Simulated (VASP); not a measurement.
Here is a VASP 6.6.1 calculation.

The input INCAR:

```
SYSTEM = HfO2
PREC = Accurate ; ENCUT = 520
EDIFF = 1E-7 ; ISMEAR = -1
SIGMA = 0.05 ; LREAL = .FALSE.
LASPH = .TRUE. ; NELM = 80
ALGO = Normal ; ISIF = 2
LWAVE = .FALSE. ; LCHARG = .FALSE.
GGA = PS ; NBANDS = 56
```

The input KPOINTS:

```
Automatic mesh
0
G
  5 5 5
  0 0 0
```

The input POSCAR:

```
HfO2
1.0
    5.0836499717      0.0000000000      0.0000000000
    0.0000000000      5.1508955956      0.0000000000
   -0.8529000468      0.0000000000      5.1788736893
Hf O
4 8
Direct
    0.2755000000      0.4603000000      0.7080000000
    0.7245000000      0.9603000000      0.7920000000
    0.7245000000      0.5397000000      0.2920000000
    0.2755000000      0.0397000000      0.2080000000
    0.0742000000      0.1684000000      0.8467000000
    0.9258000000      0.6684000000      0.6533000000
    0.9258000000      0.8316000000      0.1533000000
    0.0742000000      0.3316000000      0.3467000000
    0.4487000000      0.7419000000      0.9801000000
    0.5513000000      0.2419000000      0.5199000000
    0.5513000000      0.2581000000      0.0199000000
    0.4487000000      0.7581000000      0.4801000000
```

Potentials or basis: VASP PAW PBE potentials, release 64 (Hf_pv, O).

Launch:

```bash
$ cat potpaw_PBE.64/Hf_pv/POTCAR potpaw_PBE.64/O/POTCAR > POTCAR
$ mpirun -np 1 vasp_std > vasp.out
```

(1) Estimate the largest force.

(2) Estimate the pressure.

(3) Estimate the band gap on the k mesh.

Results:

(1) 0.484 eV/Å.

(2) 0.4 GPa.

(3) 4.13 eV (least direct gap 4.19 eV).

Caveat: the PAW data sets were made with another functional, which shifts forces and pressure a little; spin-orbit coupling is left out, which moves the levels of the heavy elements.

**What was measured.**

From “Temperature dependence of self-trapped exciton luminescence in nanostructured hafnia powder”, 2021, arxiv:2112.02602, for a bulk crystal of HfO2: band gap 5.54 eV (indirect).

Against the measured gap of HfO2, 5.54 eV (indirect; quoted in “Temperature dependence of self-trapped exciton luminescence in nanostructured hafnia powder”, 2021, arxiv:2112.02602), the calculated 4.13 eV is off by -1.41 eV. Spin-orbit coupling on Hf is left out. The value is that of PBEsol on a finite k mesh, which can miss the band edges, without temperature or zero-point motion. Semilocal functionals fall short of measured gaps as a rule.

The PBEsol single point behind this (12 atoms in its input) took 6.2 min of wall time on one MPI rank of Intel Xeon Platinum 8259CL (Skylake/Cascade Lake). The host was shared with other jobs, which can slow a run.
